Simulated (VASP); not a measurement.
# AlN (P6_3mc) in VASP: single point with r2SCAN

Aim: the single point of AlN with r2SCAN.

Program: VASP 6.6.1. These are calculated values, not measurements. Logs are shortened: lines on timing, memory, paths and dates and some standing lists are left out, and cuts for length are marked.

### 1 The cell of the first run

It takes space group P6_3mc (No. 186, hexagonal). Conventional cell: a = 3.130 Å, b = 3.130 Å, c = 5.018 Å, α = 90.00°, β = 90.00°, γ = 120.00°. Al (site symmetry 3m) has 4 N at 1.90 to 1.91 Å within 2.5 Å. N (site symmetry 3m) has 4 Al at 1.90 to 1.91 Å within 2.5 Å.

### 2 Single point, r2SCAN

File POSCAR:

```
AlN
1.0
    3.1302326511      0.0000000000      0.0000000000
   -1.5651163255      2.7108609956      0.0000000000
    0.0000000000      0.0000000000      5.0179633785
Al N
2 2
Direct
    0.3333333333      0.6666666667     -0.0022714551
    0.6666666667      0.3333333333      0.4977285449
    0.3333333333      0.6666666667      0.3792714551
    0.6666666667      0.3333333333      0.8792714551
```

File INCAR.step1:

```
PREC     = Accurate       # precision mode
ENCUT    = 660            # plane-wave cutoff, eV
ISMEAR   = 0              # smearing method
SIGMA    = 0.02           # smearing width, eV
LREAL    = F              # projectors in reciprocal space
LASPH    = T              # aspherical terms in the spheres
NELM     = 120            # most SCF steps
NBANDS   = 16             # bands
GGA      = PE             # functional
ALGO     = Normal         # electronic algorithm
EDIFF    = 1E-5           # SCF threshold, eV
LWAVE    = T              # write WAVECAR
LCHARG   = F              # write CHGCAR
GGA_COMPAT= F
```

File INCAR.step2:

```
PREC     = Accurate       # precision mode
ENCUT    = 660            # plane-wave cutoff, eV
EDIFF    = 1E-6           # SCF threshold, eV
ISMEAR   = 0              # smearing method
SIGMA    = 0.02           # smearing width, eV
LREAL    = F              # projectors in reciprocal space
LASPH    = T              # aspherical terms in the spheres
NELM     = 120            # most SCF steps
ALGO     = Normal         # electronic algorithm
ISIF     = 2              # what is computed and relaxed
LWAVE    = F              # write WAVECAR
LCHARG   = F              # write CHGCAR
METAGGA  = R2SCAN         # meta-GGA
LMIXTAU  = T            
NBANDS   = 16             # bands
ISTART   = 1            
GGA_COMPAT= F
```

File KPOINTS:

```
Automatic mesh
0
Gamma
  9 9 6
```

Potentials or basis: VASP PAW PBE potentials, release 64 (Al, N).

Run with:

```console
$ cat potpaw_PBE.64/Al/POTCAR potpaw_PBE.64/N/POTCAR > POTCAR
$ cp INCAR.step1 INCAR
$ mpirun -np 1 vasp_std > vasp.out
$ cp INCAR.step2 INCAR
$ mpirun -np 1 vasp_std > vasp.out
```

OUTCAR:

```text
PREC = Accurate
   ENCUT = 660
   EDIFF = 1E-6
   ISMEAR = 0
   LREAL = F
   LASPH = T
   NELM = 120
   ISIF = 2
   METAGGA = R2SCAN
   ISTART = 1

 ion  position               nearest neighbor table
   1  0.333  0.667  0.998-   4 1.90   4 1.90   4 1.90   3 1.91   2 3.09   2 3.09   2 3.09   2 3.09
                             2 3.09   2 3.09
   2  0.667  0.333  0.498-   3 1.90   3 1.90   3 1.90   4 1.91   1 3.09   1 3.09   1 3.09   1 3.09
                             1 3.09   1 3.09
   3  0.333  0.667  0.379-   2 1.90   2 1.90   2 1.90   1 1.91
   4  0.667  0.333  0.879-   1 1.90   1 1.90   1 1.90   2 1.91

  LATTYP: Found a hexagonal cell.
 ALAT       =     3.1302326511
 C/A-ratio  =     1.6030640332

  Lattice vectors:

 A1 = (   3.1302326511,   0.0000000000,   0.0000000000)
 A2 = (  -1.5651163255,   2.7108609956,   0.0000000000)
 A3 = (   0.0000000000,   0.0000000000,   5.0179633785)

Analysis of symmetry for initial positions (statically):
=====================================================================
 Subroutine PRICEL returns:
 Original cell was already a primitive cell.

 Routine SETGRP: Setting up the symmetry group for a
 hexagonal supercell.

 Subroutine GETGRP returns: Found 12 space group operations
 (whereof  6 operations were pure point group operations)
 out of a pool of 24 trial point group operations.

The static configuration has the point symmetry C_3v.
 The point group associated with its full space group is C_6v.

Analysis of symmetry for dynamics (positions and initial velocities):
=====================================================================
 Subroutine PRICEL returns:
 Original cell was already a primitive cell.

 Routine SETGRP: Setting up the symmetry group for a
 hexagonal supercell.

 Subroutine GETGRP returns: Found 12 space group operations
 (whereof  6 operations were pure point group operations)
 out of a pool of 24 trial point group operations.

The dynamic configuration has the point symmetry C_3v.
 The point group associated with its full space group is C_6v.

 Subroutine INISYM returns: Found 12 space group operations
 (whereof  6 operations are pure point group operations),
 and found     1 'primitive' translations

----------------------------------------------------------------------------------------

                                     Primitive cell

  volume of cell :      42.5806

  direct lattice vectors                    reciprocal lattice vectors
     3.130232651  0.000000000  0.000000000     0.319465072  0.184443245  0.000000000
    -1.565116326  2.710860996  0.000000000     0.000000000  0.368886491  0.000000000
     0.000000000  0.000000000  5.017963379     0.000000000  0.000000000  0.199284037

  length of vectors
     3.130232651  3.130232651  5.017963379     0.368886491  0.368886491  0.199284037

  position of ions in fractional coordinates (direct lattice)
     0.333333333  0.666666667  0.997728545
     0.666666667  0.333333333  0.497728545
     0.333333333  0.666666667  0.379271455
     0.666666667  0.333333333  0.879271455

  ion indices of the primitive-cell ions
   primitive index   ion index
                 1           1
                 2           2
                 3           3
                 4           4

----------------------------------------------------------------------------------------

 KPOINTS: Automatic mesh

Automatic generation of k-mesh.
 Grid dimensions read from file:
 generate k-points for:    9    9    6

 Generating k-lattice:

  Cartesian coordinates                     Fractional coordinates (reciprocal lattice)
     0.035496119  0.020493694  0.000000000     0.111111111  0.000000000  0.000000000
     0.000000000  0.040987388  0.000000000     0.000000000  0.111111111  0.000000000
     0.000000000  0.000000000  0.033214006     0.000000000  0.000000000  0.166666667

  Length of vectors
     0.040987388  0.040987388  0.033214006

  Shift w.r.t. Gamma in fractional coordinates (k-lattice)
     0.000000000  0.000000000  0.000000000

 Subroutine IBZKPT returns following result:
 ===========================================

 Found     48 irreducible k-points:

 Following reciprocal coordinates:
            Coordinates               Weight
  0.000000  0.000000  0.000000      1.000000
  0.111111 -0.000000  0.000000      6.000000
  0.222222  0.000000  0.000000      6.000000
  0.333333  0.000000  0.000000      6.000000
  0.444444  0.000000  0.000000      6.000000
  0.111111  0.111111  0.000000      6.000000
[... 16 lines left out ...]
  0.333333  0.222222  0.166667     24.000000
  0.333333  0.333333  0.166667      4.000000
 [... further k-points ...]
   k-points           NKPTS =     48   k-points in BZ     NKDIM =     48   number of bands    NBANDS=     16
   number of dos      NEDOS =    301   number of ions     NIONS =      4
   total plane-waves  NPLWV =  32928
   dimension x,y,z NGX =    28 NGY =   28 NGZ =   42
   dimension x,y,z NGXF=    56 NGYF=   56 NGZF=   84
   ions per type =               2   2
   NGX,Y,Z   is equivalent  to a cutoff of  14.87, 14.87, 13.91 a.u.
   NGXF,Y,Z  is equivalent  to a cutoff of  29.74, 29.74, 27.83 a.u.
 SYSTEM =  unknown system
   PREC   = accura    normal or accurate (medium, high low for compatibility)
   ISTART =      1    job   : 0-new  1-cont  2-samecut
   ICHARG =      0    charge: 1-file 2-atom 10-const
   ISPIN  =      1    spin polarized calculation?
   LNONCOLLINEAR =      F non collinear calculations
   LSORBIT =      F    spin-orbit coupling
   LASPH  =      T    aspherical Exc in radial PAW
   ENCUT  =  660.0 eV  48.51 Ry    6.96 a.u.   6.56  6.56 10.51*2*pi/ulx,y,z
   NELM   =    120;   NELMIN=  2; NELMDL=  0     # of ELM steps
   EDIFF  = 0.1E-05   stopping-criterion for ELM
   LREAL  =      F    real-space projection
   EDIFFG = 0.1E-04   stopping-criterion for IOM
   NSW    =      0    number of steps for IOM
   IBRION =     -1    ionic relax: 0-MD 1-quasi-New 2-CG
   NFREE  =      0    steps in history (QN), initial steepest desc. (CG)
   ISIF   =      2    stress and relaxation
   ISYM   =      2    0-nonsym 1-usesym 2-fastsym
   POTIM  = 0.5000    time-step for ionic-motion
   TEBEG  =    0.0;   TEEND  =   0.0 temperature during run
   PSTRESS=    0.0 pullay stress
   NELECT =      16.0000    total number of electrons
   NUPDOWN=      -1.0000    fix difference up-down
   EMIN   =  10.00;   EMAX   =-10.00  energy-range for DOS
   EFERMI =   0.00;   METHOD = LEGACY
   ISMEAR =     0;   SIGMA  =   0.02  broadening in eV -4-tet -1-fermi 0-gaus
   EFERMI_NEDOS =   21; number of points for ismear=-14 and -15
   IALGO  =     38    algorithm
   IMIX   =      4    mixing-type and parameters
     AMIX     =   0.40;   BMIX     =  1.00
     AMIX_MAG =   1.60;   BMIX_MAG =  1.00
  volume/ion in A,a.u.               =      10.65        71.84
  Fermi-wavevector in a.u.,A,eV,Ry     =   1.181348  2.232423 18.988048  1.395582
  Thomas-Fermi vector in A             =   2.317623
   LORBIT       =      0    0 simple, 1 ext, 2 COOP (PROOUT), +10 PAW based schemes
   METAGGA = R2SCAN    functional components
   LHFCALC =     F    Hartree Fock is set to
   AEXX    =    0.0000 exact exchange contribution
   IVDW    =     0    specifies the selected vdW correction
   LEPSILON=     F    determine dielectric tensor
   LRPA    =     F    only Hartree local field effects (RPA)
 non-spin polarized calculation
 Gauss-broadening in eV      SIGMA  =   0.02
  energy-cutoff  :      660.00
  volume of cell :       42.58
 maximum number of plane-waves:      1677
 NGX is ok and might be reduce to    28

 number of electron      16.0000000 magnetization

 Free energy of the ion-electron system (eV)
  ---------------------------------------------------
  ext. energy  EPLUGINS =         0.00000000
  ---------------------------------------------------
  free energy    TOTEN  =       -38.43851642 eV

  energy without entropy =      -38.43851642  energy(sigma->0) =      -38.43851642

 E-fermi :   5.8354     XC(G=0): -11.3127

 val. band max:        5.6994118907   @ k =   0.0000   0.0000   0.0000
 cond. band min:      10.4086096368   @ k =   0.0000   0.0000   0.0000
 fundamental gap:      4.7091977462
 Fermi energy:         5.8354235148

 k-point     1 :       0.0000    0.0000    0.0000
  band No.  band energies     occupation
      1     -10.1418      2.00000
      2      -8.0914      2.00000
      3      -0.2650      2.00000
      4       4.8292      2.00000
      5       4.8292      2.00000
      6       5.4835      2.00000
[... 8 lines left out ...]
     15      19.5987      0.00000
     16      19.5987      0.00000

 k-point     2 :       0.1111   -0.0000    0.0000
  band No.  band energies     occupation
      1      -9.9883      2.00000
      2      -8.0068      2.00000
      3      -0.0775      2.00000
      4       4.1375      2.00000
      5       4.6322      2.00000
      6       4.8143      2.00000
[... 8 lines left out ...]
     15      19.4718      0.00000
     16      19.5961      0.00000

 k-point     3 :       0.2222    0.0000    0.0000
  band No.  band energies     occupation
      1      -9.5550      2.00000
      2      -7.7959      2.00000
      3       0.4658      2.00000
      4       2.6479      2.00000
      5       3.5541      2.00000
      6       4.2252      2.00000
[... 8 lines left out ...]
     15      18.6574      0.00000
     16      19.4061      0.00000

 k-point     4 :       0.3333    0.0000    0.0000
  band No.  band energies     occupation
      1      -8.9378      2.00000
      2      -7.5935      2.00000
      3       1.2142      2.00000
      4       1.3029      2.00000
      5       2.3705      2.00000
      6       3.8448      2.00000
[... 8 lines left out ...]
     15      18.5883      0.00000
     16      20.9708      0.00000

 k-point     5 :       0.4444    0.0000    0.0000
  band No.  band energies     occupation
      1      -8.3655      2.00000
      2      -7.5685      2.00000
      3       0.3825      2.00000
      4       1.6312      2.00000
      5       2.1784      2.00000
      6       3.6255      2.00000
[... 8 lines left out ...]
     15      19.2509      0.00000
     16      21.7644      0.00000

 k-point     6 :       0.1111    0.1111    0.0000
  band No.  band energies     occupation
      1      -9.6944      2.00000
      2      -7.8584      2.00000
      3       0.2884      2.00000
      4       3.3149      2.00000
      5       3.5242      2.00000
      6       4.5673      2.00000
[... 8 lines left out ...]
     15      18.9457      0.00000
     16      19.6165      0.00000
[... 267 lines left out ...]
 k-point    21 :       0.4444    0.1111    0.1667
  band No.  band energies     occupation
      1      -8.1404      2.00000
      2      -7.6189      2.00000
      3       0.2623      2.00000
      4       1.2729      2.00000
      5       2.6797      2.00000
      6       3.3947      2.00000
[... 8 lines left out ...]
     15      19.2367      0.00000
     16      21.6214      0.00000

 k-point    22 :       0.2222    0.2222    0.1667
  band No.  band energies     occupation
      1      -8.5487      2.00000
      2      -7.6055      2.00000
      3       1.1312      2.00000
      4       1.3479      2.00000
      5       2.6323      2.00000
      6       3.0562      2.00000
[... 8 lines left out ...]
     15      18.7455      0.00000
     16      21.5618      0.00000

 k-point    23 :       0.3333    0.2222    0.1667
  band No.  band energies     occupation
      1      -8.0607      2.00000
      2      -7.5960      2.00000
      3       0.7263      2.00000
      4       1.4016      2.00000
      5       2.2188      2.00000
      6       3.2211      2.00000
[... 8 lines left out ...]
     15      19.3013      0.00000
     16      21.3841      0.00000

 k-point    24 :       0.3333    0.3333    0.1667
  band No.  band energies     occupation
      1      -7.7401      2.00000
      2      -7.7401      2.00000
      3       1.0280      2.00000
      4       1.5516      2.00000
      5       1.5516      2.00000
      6       3.0049      2.00000
[... 8 lines left out ...]
     15      19.5974      0.00000
     16      21.6332      0.00000

 [... further k-points ...]

------------------------ aborting loop because EDIFF is reached ----------------------------------------

  FORCE on cell =-STRESS in cart. coord.  units (eV):
  Direction    XX          YY          ZZ          XY          YZ          ZX
  --------------------------------------------------------------------------------------
  -------------------------------------------------------------------------------------
  Total       -1.3475824     -1.3475824     -1.2909878     -0.0000000      0.0000000      0.0000000
  in kB      -50.7054417    -50.7054417    -48.5759586     -0.0000000      0.0000000      0.0000000
  external PRESSURE =     -49.9956140 kB  Pullay stress =       0.0000000 kB

 VOLUME and BASIS-vectors are now :
 -----------------------------------------------------------------------------
  energy-cutoff  :      660.00
  volume of cell :       42.58
      direct lattice vectors                 reciprocal lattice vectors
     3.130232651  0.000000000  0.000000000     0.319465072  0.184443245  0.000000000
    -1.565116326  2.710860996  0.000000000     0.000000000  0.368886491  0.000000000
     0.000000000  0.000000000  5.017963379     0.000000000  0.000000000  0.199284037

 POSITION                                       TOTAL-FORCE (eV/Angst)
 -----------------------------------------------------------------------------------
     -0.00000      1.80724      5.00657         0.000000     -0.000000      0.012089
      1.56512      0.90362      2.49758        -0.000000     -0.000000      0.012089
     -0.00000      1.80724      1.90317         0.000000     -0.000000     -0.012089
      1.56512      0.90362      4.41215        -0.000000      0.000000     -0.012089
 -----------------------------------------------------------------------------------
    total drift:                               -0.000000     -0.000000      0.024848

  FREE ENERGIE OF THE ION-ELECTRON SYSTEM (eV)
  ---------------------------------------------------
  free  energy   TOTEN  =       -38.4385164249 eV

  energy  without entropy=      -38.4385164249  energy(sigma->0) =      -38.43851642
```

Wall time 3.3 min (1 thread of AMD EPYC (Zen 4), shared host); peak memory 0.17 GiB.

Results:

* Free energy: -38.4385 eV
* Pressure: -5.0 GPa
* Largest force: 0.012 eV/Å
* Band gap on the k mesh: 4.71 eV

Forces in eV/Å, atoms in the order of the input:
```
Al   0.000  0.000  0.012
Al   0.000  0.000  0.012
N    0.000  0.000 -0.012
N    0.000  0.000 -0.012
```

Stress tensor (GPa, compression positive):
```
-5.07  0.00  0.00
 0.00 -5.07  0.00
 0.00  0.00 -4.86
```

Levels at points of the mesh, in eV from the valence-band top:
```csv
k point,band 4,band 5,band 6,band 7,band 8,band 9,band 10,band 11,band 12,band 13
"(0.00, 0.00, 0.00)",-0.87,-0.87,-0.22,-0.22,0.00,4.71,7.33,11.42,11.88,11.88
"(0.00, 0.00, 0.50)",-3.33,-0.55,-0.55,-0.55,-0.55,7.05,7.05,11.12,11.12,12.19
```

Caveat: the cell stands under tension; the PAW data sets were made with another functional, which shifts forces and pressure a little. A k mesh can miss the band edges.
